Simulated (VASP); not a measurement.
Here is a VASP 6.6.1 calculation.

The input INCAR:

```
PREC     = Accurate       # precision mode
ENCUT    = 500            # plane-wave cutoff, eV
EDIFF    = 1E-6           # SCF threshold, eV
ISMEAR   = 0              # smearing method
SIGMA    = 0.01           # smearing width, eV
LREAL    = False          # projectors in reciprocal space
LASPH    = True           # aspherical terms in the spheres
NELM     = 120            # most SCF steps
ALGO     = Normal         # electronic algorithm
ISIF     = 2              # what is computed and relaxed
LWAVE    = False          # write WAVECAR
LCHARG   = False          # write CHGCAR
GGA      = PS             # functional
NBANDS   = 24             # bands
GGA_COMPAT= False
```

The input KPOINTS:

```
regular mesh
0
Gamma
  3 3 3
```

File POSCAR:

```
Ba2SeS
1.0
    4.6244860788      0.0000000000      0.0000000000
    0.0000000000      4.6244860788      0.0000000000
    0.0000000000      0.0000000000      6.5412104349
S Ba Se
1 2 1
Direct
    0.0000000000      0.0000000000      0.0000000000
    0.0000000000      0.0000000000      0.5000000000
    0.5000000000      0.5000000000      0.0000000000
    0.5000000000      0.5000000000      0.5000000000
```

Potentials or basis: VASP PAW PBE potentials, release 64 (S, Ba_sv, Se).

Command:

```sh
$ cat potpaw_PBE.64/S/POTCAR potpaw_PBE.64/Ba_sv/POTCAR potpaw_PBE.64/Se/POTCAR > POTCAR
$ mpirun -np 1 vasp_std > vasp.out
```

Question: What does it give for the pressure?

Answer: -1.1 GPa.

Question: Estimate the band gap on the k mesh.

Answer: 1.89 eV.

Stress tensor (GPa, compression positive):
```
-1.03  0.00  0.00
 0.00 -1.03  0.00
 0.00  0.00 -1.15
```

Caveat: the k points lie up to 0.45 Å⁻¹ apart; the PAW data sets were made with another functional, which shifts forces and pressure a little; spin-orbit coupling is left out, which moves the levels of the heavy elements. A k mesh can miss the band edges.

The PBEsol single point behind this (4 atoms in its input) took 23 s on one MPI rank of Intel Xeon 8481C. The host was shared with other jobs.
